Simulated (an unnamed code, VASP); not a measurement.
**ScAl: VASP beside the unnamed code**

Contents of INCAR:

```
ALGO     = Normal         # electronic algorithm
EDIFF    = 1E-7           # SCF threshold, eV
EDIFFG   = -0.01          # ionic threshold
ENCUT    = 600            # plane-wave cutoff, eV
GGA      = PS             # functional
IBRION   = 2              # ionic algorithm
ISIF     = 3              # what is computed and relaxed
ISMEAR   = 0              # smearing method
LASPH    = True           # aspherical terms in the spheres
LCHARG   = False          # write CHGCAR
LREAL    = False          # projectors in reciprocal space
LWAVE    = False          # write WAVECAR
NELM     = 100            # most SCF steps
NSW      = 80             # ionic steps
PREC     = Accurate       # precision mode
SIGMA    = 0.1            # smearing width, eV
```

File KPOINTS:

```
k-points
0
Gamma
  1 1 1
```

POSCAR

```
ScAl
1.0
    3.3703489700      0.0000000000      0.0000000000
    0.0000000000      3.3703489700      0.0000000000
    0.0000000000      0.0000000000      3.3703489700
Sc Al
1 1
Direct
    0.5000000000      0.5000000000      0.5000000000
    0.0000000000      0.0000000000      0.0000000000
```

Input for the unnamed code:

```yaml
crystal:
  lattice:
    - [3.37034897, 0.0, 0.0]
    - [0.0, 3.37034897, 0.0]
    - [0.0, 0.0, 3.37034897]
  atoms:
    - { symbol: Sc, position: [0.5, 0.5, 0.5] }
    - { symbol: Al, position: [0.0, 0.0, 0.0] }
basis:
  ecutwfc: 420
kpoints:
  mp_grid: { grid: [1, 1, 1] }
hamiltonian:
  xc: pbesol
scf:
  occupations: { method: gaussian, width: 0.1 }
output:
  forces: true
  stress: true
  eigenvalues: true
relax:
  adjacent_minimum: "off"
  f_tol: 0.01
  max_steps: 60
  cell: { stress_tol: 0.05 }
```

Alike in both runs: task relaxation of cell and atoms; functional PBEsol; k mesh 1 × 1 × 1; occupations gaussian, width 0.1 eV; no spin polarisation.

|  | VASP | unnamed code |
| --- | --- | --- |
| version | VASP 6.6.1 | unnamed code |
| potentials or method | VASP PAW PBE potentials, release 64 (Sc_sv, Al), cutoff 600 eV | scalar-relativistic, plane waves, PAW |
| valence electrons in the cell | 14 | 14 |

VASP gave:

- gap on the k mesh at the Fermi level, each at its own relaxed structure (eV): 6.31
- relaxed volume (Å³/atom): 12.72
- relaxed cell length with the largest relative difference (Å): 2.941

Question: Which values does the unnamed code return?

Answer: gap on the k mesh at the Fermi level, each at its own relaxed structure (eV): 6.28; relaxed volume (Å³/atom): 12.75; relaxed cell length with the largest relative difference (Å): 2.943.

VASP's potentials were made for PBE, not for PBEsol.

The k mesh is coarse, so the values compare programs but aren't converged. Noted on VASP's run: the volume moved by over 15 %.

Run times:

- unnamed code: 3.9 s of wall time on 1 thread of an Intel Xeon Platinum 8259CL (Skylake/Cascade Lake), started by `dft run input.yaml --threads 1 --pin off --max-ram 2560MiB --backend cpu --events-out ev --progress --plain --runs-dir out`.

Each time is that of a single run on a shared host, so it is rough. The unnamed code's time covers its whole relaxation, of 7 steps. The unnamed code was a development build. These times show the scale of the cost.
